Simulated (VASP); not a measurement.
Runs of VASP 6.6.1 on Lu. The structure is that of space group Fd-3m (No. 227), or close to it. The cells are those of the table. This isn't the form of Lu at room conditions, which is hcp.

```tsv
cell	gap on the mesh (eV)	pressure (GPa)
a = 5.165 Å, angles 60.0°, 2 atoms	none	0.5
a = 5.437 Å, angles 60.0°, 2 atoms	none	-1.2
a = 5.235 Å, angles 60.0°, 2 atoms	none	(a)
a = 5.092 Å, angles 60.0°, 2 atoms	none	1.1
a = 5.304 Å, angles 60.0°, 2 atoms	none	(b)
```

Alike in all rows: task single point; level PBE; potentials or basis VASP PAW PBE potentials, release 64 (Lu); no spin polarisation; k mesh 8 × 8 × 8; cutoff (eV) 520; smearing fermi-dirac 0.1 eV.

**Question.** Estimate the missing entries.

**Answer.** (a) 0.0; (b) -0.4.

Caveats: spin-orbit coupling is left out, which moves the levels of the heavy elements.

A k mesh can miss the band edges, and the runs leave out spin-orbit coupling on Lu.

A gap of «none» marks levels without a gap at the run's occupations.

Timing: 5 timed runs behind this (PBE single point; inputs of 2 atoms) took 2 to 2.7 min of wall time each (median 2.2 min), on one MPI rank of Intel Xeon Platinum 8259CL (Skylake/Cascade Lake). Launch command: `mpirun -np 1 vasp_std > vasp.out`. The hosts were shared, so the times are rough.
